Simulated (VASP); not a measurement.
Set up this calculation in VASP 6.6.1, as the native input.

- Task: relaxation of the atoms
- Functional: PBE
- Potentials or basis: VASP PAW PBE potentials, release 64 (Pt, Li_sv)
- Cutoff: 520 eV
- k mesh: 4 × 4 × 1
- Occupations: gaussian, width 0.15 eV
- Spin: no spin polarisation
- Dipole correction: no
- Atoms held fixed (from 0): [0, 1, 2, 3]
- Further INCAR settings: ALGO = Normal; EDIFF = 1e-06; IBRION = 2; EDIFFG = -0.03; NSW = 80

The structure of LiPt12 lies in POSCAR:

```
LiPt12
1.0
    5.5437170000      0.0000000000      0.0000000000
    2.7718590000      4.8010000000      0.0000000000
    0.0000000000      0.0000000000     15.5264260000
Pt Li
12 1
Selective dynamics
Direct
    0.1666667000      0.1666667000      0.0644063000  F F F
    0.6666667000      0.1666667000      0.0644063000  F F F
    0.1666667000      0.6666667000      0.0644063000  F F F
    0.6666667000      0.6666667000      0.0644063000  F F F
   -0.1666667000      0.3333333000      0.2101716000  T T T
    0.3333333000      0.3333333000      0.2101716000  T T T
   -0.1666667000      0.8333333000      0.2101716000  T T T
    0.3333333000      0.8333333000      0.2101716000  T T T
    0.0000000000      0.0000000000      0.3559368000  T T T
    0.5000000000      0.0000000000      0.3559368000  T T T
    0.0000000000      0.5000000000      0.3559368000  T T T
    0.5000000000      0.5000000000      0.3559368000  T T T
    0.1611011000      0.6652271000      0.4982748000  T T T
```

These files were run (other wordings do the same):

INCAR

```
  PREC = Accurate
  ENCUT = 520
  EDIFF = 1E-6
  ISMEAR = 0
  SIGMA = 0.15
  LREAL = F
  LASPH = T
  NELM = 60
  ALGO = Normal
  ISIF = 2
  LWAVE = F
  LCHARG = F
  GGA = PE
  IBRION = 2
  NSW = 80
  EDIFFG = -0.03
  KPAR = 4
```

KPOINTS

```
Automatic mesh
0
Gamma
  4 4 1
```

Potentials or basis: VASP PAW PBE potentials, release 64 (Pt, Li_sv).

The run is started by

```console
$ cat potpaw_PBE.64/Pt/POTCAR potpaw_PBE.64/Li_sv/POTCAR > POTCAR
$ mpirun -np 4 vasp_std > vasp.out
```

Results of the run:

```
Energy gained by relaxing : 21.8 meV/atom
Ionic steps               : 14
Band gap on the k mesh    : zero (an odd number of electrons rules out a gap without spin polarisation)
```

Caveat: there is no dipole correction, which matters where the two faces differ; spin-orbit coupling is left out, which moves the levels of the heavy elements.

It took 45 min on 4 MPI ranks on Intel(R) Xeon(R) Platinum 8259CL CPU @ 2.50GHz (Skylake/Cascade Lake) (shared host), peak memory 0.64 GiB a rank.
